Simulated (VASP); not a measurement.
# SiGe3 (R3m) in VASP: further runs

SiGe3 is run at these levels: PBE, r2SCAN; tasks: single point.

All numbers are computed with VASP 6.6.1; they aren't measurements. Logs are shortened: lines on timing, memory, paths and dates and some standing lists are left out, and cuts for length are marked.

## Step 1: The cell of the first run

Symmetry: R3m, No. 160, trigonal system. Conventional cell: a = 3.968 Å, b = 3.968 Å, c = 19.402 Å, α = 90.00°, β = 90.00°, γ = 120.00°. Si (site symmetry 3m) has 4 Ge at 2.40 to 2.42 Å within 3.2 Å. Ge (site symmetry 3m) has 4 Ge at 2.44 to 2.46 Å within 3.2 Å. Within 3.2 Å of Ge (site symmetry 3m) lie 3 Si at 2.42 Å and 1 Ge at 2.46 Å. Within 3.2 Å of Ge (site symmetry 3m) lie 1 Si at 2.40 Å and 3 Ge at 2.44 Å.

## Step 2: Single point, PBE

File INCAR:

```
SYSTEM = SiGe3
  PREC = Accurate
  ENCUT = 520
  EDIFF = 1E-6
  ISMEAR = 0
  SIGMA = 0.01
  LREAL = .FALSE.
  LASPH = .TRUE.
  NELM = 60
  ALGO = Normal
  ISIF = 2
  LWAVE = .FALSE.
  LCHARG = .FALSE.
  GGA = PE
  NBANDS = 31
```

File KPOINTS:

```
regular mesh
0
G
  6 6 6
  0 0 0
```

File POSCAR:

```
SiGe3
1.0
    1.9838896617      1.1453992303      6.4671925848
   -1.9838896617      1.1453992303      6.4671925848
    0.0000000000     -2.2907984605      6.4671925848
Si Ge
1 3
Direct
    1.0000856422      0.0000856422      0.0000856422
    0.5000462097      0.5000462097      0.5000462097
    0.3734068851      0.3734068851      0.3734068851
    0.8764612631      0.8764612631      0.8764612631
```

Potentials or basis: VASP PAW PBE potentials, release 64 (Si, Ge_d).

Launch:

```console
$ cat potpaw_PBE.64/Si/POTCAR potpaw_PBE.64/Ge_d/POTCAR > POTCAR
$ mpirun -np 1 vasp_std > vasp.out
```

OUTCAR:

```text
SYSTEM = SiGe3
   PREC = Accurate
   ENCUT = 520
   EDIFF = 1E-6
   ISMEAR = 0
   LREAL = .FALSE.
   LASPH = .TRUE.
   NELM = 60
   ISIF = 2
   GGA = PE

 ion  position               nearest neighbor table
   1  0.000  0.000  0.000-   4 2.40   3 2.42   3 2.42   3 2.42
   2  0.500  0.500  0.500-   4 2.44   4 2.44   4 2.44   3 2.46
   3  0.373  0.373  0.373-   1 2.42   1 2.42   1 2.42   2 2.46
   4  0.876  0.876  0.876-   1 2.40   2 2.44   2 2.44   2 2.44

  LATTYP: Found a trigonal (rhomboedric) cell.
 ALAT       =     6.8609283275
 COS(alpha) =     0.8327757491

  Lattice vectors:

 A1 = (   1.9838896617,   1.1453992303,   6.4671925848)
 A2 = (  -1.9838896617,   1.1453992303,   6.4671925848)
 A3 = (   0.0000000000,  -2.2907984605,   6.4671925848)

Analysis of symmetry for initial positions (statically):
=====================================================================
 Subroutine PRICEL returns:
 Original cell was already a primitive cell.

 Routine SETGRP: Setting up the symmetry group for a
 trigonal (rhombohedral) supercell.

 Subroutine GETGRP returns: Found  6 space group operations
 (whereof  6 operations were pure point group operations)
 out of a pool of 12 trial point group operations.

The static configuration has the point symmetry C_3v.

Analysis of symmetry for dynamics (positions and initial velocities):
=====================================================================
 Subroutine PRICEL returns:
 Original cell was already a primitive cell.

 Routine SETGRP: Setting up the symmetry group for a
 trigonal (rhombohedral) supercell.

 Subroutine GETGRP returns: Found  6 space group operations
 (whereof  6 operations were pure point group operations)
 out of a pool of 12 trial point group operations.

The dynamic configuration has the point symmetry C_3v.

 Subroutine INISYM returns: Found  6 space group operations
 (whereof  6 operations are pure point group operations),
 and found     1 'primitive' translations

----------------------------------------------------------------------------------------

                                     Primitive cell

  volume of cell :      88.1742

  direct lattice vectors                    reciprocal lattice vectors
     1.983889662  1.145399230  6.467192585     0.252030145  0.145509672  0.051542200
    -1.983889662  1.145399230  6.467192585    -0.252030145  0.145509672  0.051542200
     0.000000000 -2.290798461  6.467192585     0.000000000 -0.291019345  0.051542200

  length of vectors
     6.860928328  6.860928328  6.860928328     0.295548401  0.295548401  0.295548401

  position of ions in fractional coordinates (direct lattice)
     0.000085642  0.000085642  0.000085642
     0.500046210  0.500046210  0.500046210
     0.373406885  0.373406885  0.373406885
     0.876461263  0.876461263  0.876461263

  ion indices of the primitive-cell ions
   primitive index   ion index
                 1           1
                 2           2
                 3           3
                 4           4

----------------------------------------------------------------------------------------

 KPOINTS: regular mesh

Automatic generation of k-mesh.
 Grid dimensions read from file:
 generate k-points for:    6    6    6

 Generating k-lattice:

  Cartesian coordinates                     Fractional coordinates (reciprocal lattice)
     0.042005024  0.024251612  0.008590367     0.166666667  0.000000000  0.000000000
    -0.042005024  0.024251612  0.008590367     0.000000000  0.166666667  0.000000000
     0.000000000 -0.048503224  0.008590367    -0.000000000 -0.000000000  0.166666667

  Length of vectors
     0.049258067  0.049258067  0.049258067

  Shift w.r.t. Gamma in fractional coordinates (k-lattice)
     0.000000000  0.000000000  0.000000000

 Subroutine IBZKPT returns following result:
 ===========================================

 Found     32 irreducible k-points:

 Following reciprocal coordinates:
            Coordinates               Weight
  0.000000  0.000000  0.000000      1.000000
  0.166667 -0.000000  0.000000      6.000000
  0.333333 -0.000000 -0.000000      6.000000
  0.500000 -0.000000  0.000000      3.000000
  0.166667  0.166667  0.000000      6.000000
  0.333333  0.166667 -0.000000     12.000000
[... 16 lines left out ...]
  0.500000  0.500000  0.166667      6.000000
 -0.333333  0.500000  0.166667     12.000000
 [... further k-points ...]
   k-points           NKPTS =     32   k-points in BZ     NKDIM =     32   number of bands    NBANDS=     31
   number of dos      NEDOS =    301   number of ions     NIONS =      4
   total plane-waves  NPLWV = 157464
   dimension x,y,z NGX =    54 NGY =   54 NGZ =   54
   dimension x,y,z NGXF=   108 NGYF=  108 NGZF=  108
   ions per type =               1   3
   NGX,Y,Z   is equivalent  to a cutoff of  13.08, 13.08, 13.08 a.u.
   NGXF,Y,Z  is equivalent  to a cutoff of  26.17, 26.17, 26.17 a.u.
 SYSTEM =  SiGe3
   PREC   = accura    normal or accurate (medium, high low for compatibility)
   ISTART =      0    job   : 0-new  1-cont  2-samecut
   ICHARG =      2    charge: 1-file 2-atom 10-const
   ISPIN  =      1    spin polarized calculation?
   LNONCOLLINEAR =      F non collinear calculations
   LSORBIT =      F    spin-orbit coupling
   LASPH  =      T    aspherical Exc in radial PAW
   ENCUT  =  520.0 eV  38.22 Ry    6.18 a.u.  12.76 12.76 12.76*2*pi/ulx,y,z
   NELM   =     60;   NELMIN=  2; NELMDL= -5     # of ELM steps
   EDIFF  = 0.1E-05   stopping-criterion for ELM
   LREAL  =      F    real-space projection
   EDIFFG = 0.1E-04   stopping-criterion for IOM
   NSW    =      0    number of steps for IOM
   IBRION =     -1    ionic relax: 0-MD 1-quasi-New 2-CG
   NFREE  =      0    steps in history (QN), initial steepest desc. (CG)
   ISIF   =      2    stress and relaxation
   ISYM   =      2    0-nonsym 1-usesym 2-fastsym
   POTIM  = 0.5000    time-step for ionic-motion
   TEBEG  =    0.0;   TEEND  =   0.0 temperature during run
   PSTRESS=    0.0 pullay stress
   NELECT =      46.0000    total number of electrons
   NUPDOWN=      -1.0000    fix difference up-down
   EMIN   =  10.00;   EMAX   =-10.00  energy-range for DOS
   EFERMI =   0.00;   METHOD = LEGACY
   ISMEAR =     0;   SIGMA  =   0.01  broadening in eV -4-tet -1-fermi 0-gaus
   EFERMI_NEDOS =   21; number of points for ismear=-14 and -15
   IALGO  =     38    algorithm
   IMIX   =      4    mixing-type and parameters
     AMIX     =   0.40;   BMIX     =  1.00
     AMIX_MAG =   1.60;   BMIX_MAG =  1.00
  volume/ion in A,a.u.               =      22.04       148.76
  Fermi-wavevector in a.u.,A,eV,Ry     =   1.317893  2.490457 23.631185  1.736843
  Thomas-Fermi vector in A             =   2.447902
   LORBIT       =      0    0 simple, 1 ext, 2 COOP (PROOUT), +10 PAW based schemes
   GGA     = PE    functional components
   LHFCALC =     F    Hartree Fock is set to
   AEXX    =    0.0000 exact exchange contribution
   IVDW    =     0    specifies the selected vdW correction
   LEPSILON=     F    determine dielectric tensor
   LRPA    =     F    only Hartree local field effects (RPA)
 non-spin polarized calculation
 Gauss-broadening in eV      SIGMA  =   0.01
  energy-cutoff  :      520.00
  volume of cell :       88.17
 maximum number of plane-waves:      2425
 NGX is ok and might be reduce to    54
   NGX = 25   NGY = 25   NGZ = 25

 number of electron      45.9999997 magnetization

 Free energy of the ion-electron system (eV)
  ---------------------------------------------------
  ext. energy  EPLUGINS =         0.00000000
  ---------------------------------------------------
  free energy    TOTEN  =       -18.84809730 eV

  energy without entropy =      -18.84809730  energy(sigma->0) =      -18.84809730

 E-fermi :   5.2733     XC(G=0):  -9.7958

 val. band max:        5.1763411608   @ k =   0.0000   0.0000   0.0000
 cond. band min:       5.5621856348   @ k =   0.5000   0.5000   0.0000
 fundamental gap:      0.3858444740
 Fermi energy:         5.2732526964

 k-point     1 :       0.0000    0.0000    0.0000
  band No.  band energies     occupation
      1     -19.5081      2.00000
      2     -19.5081      2.00000
      3     -19.5009      2.00000
      4     -19.4400      2.00000
      5     -19.4400      2.00000
      6     -19.3739      2.00000
[... 23 lines left out ...]
     30       8.8169      0.00000
     31      11.9287      0.00000

 k-point     2 :       0.1667   -0.0000    0.0000
  band No.  band energies     occupation
      1     -19.5195      2.00000
      2     -19.5140      2.00000
      3     -19.4907      2.00000
      4     -19.4303      2.00000
      5     -19.4283      2.00000
      6     -19.3739      2.00000
[... 23 lines left out ...]
     30       9.8084      0.00000
     31      12.3517      0.00000

 k-point     3 :       0.3333   -0.0000   -0.0000
  band No.  band energies     occupation
      1     -19.5234      2.00000
      2     -19.5206      2.00000
      3     -19.4821      2.00000
      4     -19.4241      2.00000
      5     -19.4124      2.00000
      6     -19.3750      2.00000
[... 23 lines left out ...]
     30      11.6068      0.00000
     31      11.7120      0.00000

 k-point     4 :       0.5000   -0.0000    0.0000
  band No.  band energies     occupation
      1     -19.5224      2.00000
      2     -19.5220      2.00000
      3     -19.4748      2.00000
      4     -19.4316      2.00000
      5     -19.4070      2.00000
      6     -19.3765      2.00000
[... 23 lines left out ...]
     30      11.0127      0.00000
     31      11.5896      0.00000

 k-point     5 :       0.1667    0.1667    0.0000
  band No.  band energies     occupation
      1     -19.5194      2.00000
      2     -19.5140      2.00000
      3     -19.4909      2.00000
      4     -19.4303      2.00000
      5     -19.4284      2.00000
      6     -19.3736      2.00000
[... 23 lines left out ...]
     30      10.0170      0.00000
     31      11.5599      0.00000
[... 542 lines left out ...]
     30      11.4681      0.00000
     31      12.7646      0.00000

 k-point    22 :      -0.1667    0.3333    0.1667
  band No.  band energies     occupation
      1     -19.5330      2.00000
      2     -19.5213      2.00000
      3     -19.4709      2.00000
      4     -19.4169      2.00000
      5     -19.4056      2.00000
      6     -19.3713      2.00000
[... 23 lines left out ...]
     30      11.8562      0.00000
     31      12.1219      0.00000

 k-point    23 :       0.5000    0.5000    0.1667
  band No.  band energies     occupation
      1     -19.5221      2.00000
      2     -19.5206      2.00000
      3     -19.4834      2.00000
      4     -19.4249      2.00000
      5     -19.4128      2.00000
      6     -19.3728      2.00000
[... 23 lines left out ...]
     30      12.6264      0.00000
     31      12.6898      0.00000

 k-point    24 :      -0.3333    0.5000    0.1667
  band No.  band energies     occupation
      1     -19.5332      2.00000
      2     -19.5205      2.00000
      3     -19.4717      2.00000
      4     -19.4170      2.00000
      5     -19.4056      2.00000
      6     -19.3702      2.00000
[... 23 lines left out ...]
     30      12.3182      0.00000
     31      12.7937      0.00000

 [... further k-points ...]
[... 5 lines left out ...]
  --------------------------------------------------------------------------------------
  -------------------------------------------------------------------------------------
  Total        1.4137555      1.4137555      1.3917500      0.0000000      0.0000000      0.0000000
  in kB       25.6887785     25.6887785     25.2889249      0.0000000      0.0000000      0.0000000
  external PRESSURE =      25.5554940 kB  Pullay stress =       0.0000000 kB

 VOLUME and BASIS-vectors are now :
 -----------------------------------------------------------------------------
  energy-cutoff  :      520.00
  volume of cell :       88.17
      direct lattice vectors                 reciprocal lattice vectors
     1.983889662  1.145399230  6.467192585     0.252030145  0.145509672  0.051542200
    -1.983889662  1.145399230  6.467192585    -0.252030145  0.145509672  0.051542200
     0.000000000 -2.290798461  6.467192585     0.000000000 -0.291019345  0.051542200

 POSITION                                       TOTAL-FORCE (eV/Angst)
 -----------------------------------------------------------------------------------
      0.00000      0.00000      0.00166         0.000000      0.000000      0.004316
      0.00000      0.00000      9.70169         0.000000     -0.000000     -0.002723
      0.00000      0.00000      7.24468         0.000000     -0.000000     -0.060350
      0.00000      0.00000     17.00473         0.000000      0.000000      0.058757
 -----------------------------------------------------------------------------------
    total drift:                                0.000000     -0.000000      0.000203

  FREE ENERGIE OF THE ION-ELECTRON SYSTEM (eV)
  ---------------------------------------------------
  free  energy   TOTEN  =       -18.8480972966 eV

  energy  without entropy=      -18.8480972966  energy(sigma->0) =      -18.84809730
```

It took 3.2 min on 1 thread of Intel Xeon Platinum 8488C (Sapphire Rapids), shared host; peak memory 0.4 GiB.

What came out:

```
Free energy            : -18.8481 eV
Pressure               : 2.6 GPa
Largest force          : 0.060 eV/Å
Band gap on the k mesh : 0.39 eV, indirect (the least direct gap lies 4.1 meV higher)
```

Forces on the atoms (eV/Å):
```
Si   0.000  0.000  0.004
Ge   0.000  0.000 -0.003
Ge   0.000  0.000 -0.060
Ge   0.000  0.000  0.059
```

## Step 3: Single point, r2SCAN

POSCAR is that of step 2.

File INCAR.step1:

```
PREC     = Accurate       # precision mode
ENCUT    = 520            # plane-wave cutoff, eV
ISMEAR   = 0              # smearing method
SIGMA    = 0.01           # smearing width, eV
LREAL    = F              # projectors in reciprocal space
LASPH    = T              # aspherical terms in the spheres
NELM     = 60             # most SCF steps
NBANDS   = 31             # bands
GGA      = PE             # functional
ALGO     = Normal         # electronic algorithm
EDIFF    = 1E-4           # SCF threshold, eV
LWAVE    = T              # write WAVECAR
LCHARG   = F              # write CHGCAR
```

File INCAR.step2:

```
PREC     = Accurate       # precision mode
ENCUT    = 520            # plane-wave cutoff, eV
EDIFF    = 1E-6           # SCF threshold, eV
ISMEAR   = 0              # smearing method
SIGMA    = 0.01           # smearing width, eV
LREAL    = F              # projectors in reciprocal space
LASPH    = T              # aspherical terms in the spheres
NELM     = 60             # most SCF steps
ALGO     = Normal         # electronic algorithm
ISIF     = 2              # what is computed and relaxed
LWAVE    = F              # write WAVECAR
LCHARG   = F              # write CHGCAR
METAGGA  = R2SCAN         # meta-GGA
LMIXTAU  = T            
NBANDS   = 31             # bands
ISTART   = 1
```

File KPOINTS:

```
regular mesh
0
Gamma
  6 6 6
```

Potentials or basis: VASP PAW PBE potentials, release 64 (Si, Ge_d).

Launch:

```console
$ cat potpaw_PBE.64/Si/POTCAR potpaw_PBE.64/Ge_d/POTCAR > POTCAR
$ cp INCAR.step1 INCAR
$ mpirun -np 1 vasp_std > vasp.out
$ cp INCAR.step2 INCAR
$ mpirun -np 1 vasp_std > vasp.out
```

Wall time 9.9 min (1 thread of Intel Xeon Platinum 8488C (Sapphire Rapids), shared host); peak memory 0.46 GiB.

Results (log left out):

* Free energy: -50.3156 eV
* Pressure: 0.0 GPa
* Largest force: 0.010 eV/Å
* Band gap on the k mesh: 0.64 eV, indirect (least direct gap 0.67 eV)

Forces in eV/Å, atoms in the order of the input:
```
Si   0.000  0.000 -0.001
Ge   0.000  0.000  0.002
Ge   0.000  0.000 -0.010
Ge   0.000  0.000  0.009
```

Levels at points of the mesh, in eV from the valence-band top:
| k point | band 19 | band 20 | band 21 | band 22 | band 23 | band 24 | band 25 | band 26 | band 27 | band 28 |
| --- | --- | --- | --- | --- | --- | --- | --- | --- | --- | --- |
| (0.00, 0.00, 0.00) | -1.49 | -1.49 | -0.02 | 0.00 | 0.00 | 0.67 | 1.30 | 2.65 | 2.65 | 2.74 |
| (0.50, 0.00, 0.00) | -7.17 | -3.86 | -3.78 | -2.62 | -2.38 | 1.49 | 1.88 | 4.60 | 4.80 | 5.81 |
| (0.50, 0.50, 0.00) | -7.65 | -3.21 | -3.18 | -1.44 | -1.44 | 0.64 | 0.91 | 1.15 | 3.87 | 3.92 |
| (0.50, 0.50, 0.50) | -4.39 | -1.11 | -1.11 | -0.76 | -0.76 | 1.23 | 1.30 | 3.57 | 3.57 | 4.03 |

Caveat: the PAW data sets were made with another functional, which shifts forces and pressure a little.

## Step 4: Single point, PBE, non-collinear spin, zero start, spin-orbit coupling

File INCAR:

```
SYSTEM = SiGe3
ALGO = Normal
EDIFF = 1E-6
ENCUT = 520
GGA = PE
GGA_COMPAT = .FALSE.
ISIF = 2
ISMEAR = -1
LASPH = .TRUE.
LCHARG = .FALSE.
LORBIT = 11
LORBMOM = .TRUE.
LREAL = .FALSE.
LSORBIT = .TRUE.
LWAVE = .FALSE.
MAGMOM = 0 0 0 0 0 0 0 0 0 0 0 0
NBANDS = 60
NELM = 150
PREC = Accurate
SIGMA = 0.02
```

File KPOINTS:

```
k-points
0
G
  4 4 4
  0 0 0
```

POSCAR is that of step 3.

Launch:

```console
$ cat potpaw_PBE.64/Si/POTCAR potpaw_PBE.64/Ge_d/POTCAR > POTCAR
$ mpirun -np 1 vasp_ncl > vasp.out
```

Wall time 9.2 min (1 thread of Intel Xeon Platinum 8488C (Sapphire Rapids), shared host); peak memory 0.98 GiB.

The run converged. Its results:

| Property | Result |
| --- | --- |
| Free energy | -18.6724 eV |
| Pressure | 2.7 GPa |
| Largest force | 0.077 eV/Å |
| Net moment | 0.00 μB per cell |
| Valence electrons inside the program's atomic spheres | Si 1.65; Ge 12.43, 12.45 |

Forces on the atoms (eV/Å):
```
Si   0.000  0.000  0.000
Ge   0.000  0.000  0.010
Ge   0.000  0.000 -0.077
Ge   0.000  0.000  0.067
```

Stress tensor (GPa, compression positive):
```
3.13 0.00 0.00
0.00 3.13 0.00
0.00 0.00 1.80
```

Moments on the atoms (μB; x, y, z):
```
Si  0.00 0.00 0.00
Ge  0.00 0.00 0.00
Ge  0.00 0.00 0.00
Ge  0.00 0.00 0.00
```

Caveat: the k points lie up to 0.46 Å⁻¹ apart.

## Step 5: Overview

```tsv
level	spin	k mesh	smearing	gap on the mesh (eV)	pressure (GPa)	largest force (eV/Å)
PBE	off	6 × 6 × 6	gaussian 0.01 eV	0.39	2.6	0.06
r2SCAN	off	6 × 6 × 6	gaussian 0.01 eV	0.64	0.0	0.01
PBE	non-collinear, zero start, SOC	4 × 4 × 4	fermi-dirac 0.02 eV	-	2.7	0.08
```

Alike in all rows: task single point; potentials or basis VASP PAW PBE potentials, release 64 (Si, Ge_d); cell as given; cutoff (eV) 520.

Caveats: some runs use coarse meshes; the PAW data sets were made with another functional, which shifts forces and pressure a little (some runs).

Total energies depend on the potentials used, so only differences within one code and one set of settings carry meaning.
